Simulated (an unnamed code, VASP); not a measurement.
## TaAs in VASP and in the unnamed code

```
Ta As
1.0
     4.14313    0.00000    0.00000
     0.00000    4.14313    0.00000
     0.00000    0.00000    6.05629
Ta As
2 2
Direct
  0.00000 0.00000 0.00000
  0.50000 0.50000 0.00000
  0.50000 0.00000 0.73627
  0.00000 0.50000 0.26373
```

Change from the starting cell: ordered vacancies on the cation sites of antifluorite (P4/nmm, No. 129).

Alike in both runs: functional PBE; k mesh 4 × 4 × 4; occupations gaussian, width 0.1 eV; no spin polarisation.

The unnamed code relaxed the structure, and its values are those at the end. VASP's run is a single point on that final structure, the one shown.

|  | VASP | unnamed code |
| --- | --- | --- |
| version | VASP 6.6.1 | unnamed code |
| potentials or method | VASP PAW PBE potentials, release 64 (Ta_pv, As) | scalar-relativistic, plane waves, PAW |
| plane-wave cutoff (eV) | 520 | 420 |
| valence electrons in the cell | 32 | 56 |

The unnamed code gave:

| Quantity | Value |
| --- | --- |
| gap on the k mesh at the Fermi level (eV) | none |
| pressure (GPa) | 0.0 |
| rms of the force components (eV/Å) | 0.003 |

What did VASP give for the same quantities?

gap on the k mesh at the Fermi level (eV): none; pressure (GPa): 0.2; rms of the force components (eV/Å): 0.016.

A gap of «none» marks a metal or a gap that the smearing closes. VASP's potentials hold 32 valence electrons a cell and the unnamed code's 56, so a difference there can come from the potentials and not from the codes.

The k mesh is coarse, so the values compare programs but aren't converged. Spin-orbit coupling is off throughout.

Time and hardware:

- unnamed code: 29 s of wall time on 1 thread of an Arm Neoverse V1, started by `dft run input.yaml --threads 1 --pin off --max-ram 2048MiB --backend cpu --events-out ev --progress --plain --runs-dir out`.

Each time is that of a single run on a host shared with other jobs, which can slow it. The unnamed code's time covers its whole relaxation, of 5 steps. The unnamed code was a development build. These times show the scale of the cost.
